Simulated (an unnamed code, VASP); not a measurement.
# Mn3Si: VASP beside the unnamed code

File INCAR:

```
SYSTEM = Mn3Si
ALGO     = Normal         ! electronic algorithm
EDIFF    = 1E-6           ! SCF threshold, eV
ENCUT    = 500            ! plane-wave cutoff, eV
GGA      = CA             ! functional
GGA_COMPAT= .FALSE.      
ISIF     = 2              ! what is computed and relaxed
ISMEAR   = 0              ! smearing method
ISPIN    = 2              ! spin polarisation
LASPH    = .TRUE.         ! aspherical terms in the spheres
LCHARG   = .FALSE.        ! write CHGCAR
LMAXMIX  = 4              ! l up to which the mixer works
LORBIT   = 11             ! projections on sites
LREAL    = .FALSE.        ! projectors in reciprocal space
LWAVE    = .FALSE.        ! write WAVECAR
MAGMOM   = 3 1 1 0        ! initial moments
NBANDS   = 34             ! bands
NELM     = 200            ! most SCF steps
PREC     = Accurate       ! precision mode
SIGMA    = 0.05           ! smearing width, eV
```

KPOINTS

```
k-points
0
G
  16 16 16
  0 0 0
```

POSCAR

```
Mn3Si
1.0
    0.0000000000      2.8610000000      2.8610000000
    2.8610000000      0.0000000000      2.8610000000
    2.8610000000      2.8610000000      0.0000000000
Mn Si
3 1
Direct
    0.5000000000      0.5000000000      0.5000000000
    0.2500000000      0.2500000000      0.2500000000
    0.7500000000      0.7500000000      0.7500000000
    0.0000000000      0.0000000000      0.0000000000
```

Input for the unnamed code:

```yaml
crystal:
  lattice:
    - [0.0, 2.861, 2.861]
    - [2.861, 0.0, 2.861]
    - [2.861, 2.861, 0.0]
  atoms:
    - { symbol: Mn, position: [0.5, 0.5, 0.5], spin: 3.0 }
    - { symbol: Mn, position: [0.25, 0.25, 0.25], spin: 1.0 }
    - { symbol: Mn, position: [0.75, 0.75, 0.75], spin: 1.0 }
    - { symbol: Si, position: [0.0, 0.0, 0.0] }
magnetization:
  spin_polarized: true
scf:
  occupations: { method: gaussian, width: 0.05 }
output:
  forces: true
  stress: true
  populations: true
hamiltonian:
  xc: lda
kpoints:
  mp_grid: { grid: [16, 16, 16] }
```

Alike in both runs: task single point; functional LDA; k mesh 16 × 16 × 16; occupations gaussian, width 0.05 eV; collinear spin.

|  | VASP | unnamed code |
| --- | --- | --- |
| version | VASP 6.6.1 | unnamed code |
| potentials or method | VASP PAW LDA potentials, release 64 (Mn_pv, Si) | scalar-relativistic, plane waves, PAW |
| plane-wave cutoff (eV) | 500 | 420 |
| valence electrons in the cell | 43 | 49 |

|  | VASP | unnamed code | unnamed code less VASP |
| --- | --- | --- | --- |
| gap on the k mesh at the Fermi level (eV) | none | none | - |
| pressure (GPa) | -23.9 | -23.1 | +0.77 |
| net moment per atom (μB) | 0.26 | 0.26 | -0.007 |
| size of the moment on the site where the two differ most (μB) | 2.32 | 2.40 | +0.073 |

LDA's correlation is that of Perdew and Zunger in VASP and of Perdew and Wang (1992) in the unnamed code. Site moments also hang on the region over which each program counts them. A gap of «none» marks a metal or a gap that the smearing closes. VASP's potentials hold 43 valence electrons a cell and the unnamed code's 49, so a difference there can come from the potentials and not from the codes. The unnamed code's warnings: seeded moment not kept.

How long it took:

|  | VASP | unnamed code |
| --- | --- | --- |
| wall time | not given | 44 s |
| run on | 1 core | 2 threads |
| processor | Intel Xeon 8259CL | Arm Neoverse N1 |
| launch command | `mpirun -np 1 vasp_std > vasp.out` | `dft run input.yaml --threads 2 --pin off --max-ram 6144MiB --backend cpu --events-out ev --progress --plain --runs-dir out` |

Each run was timed once on a shared host, so it is rough. A time includes anything else that the run computed. The unnamed code was a development build. These times show the scale of the cost.
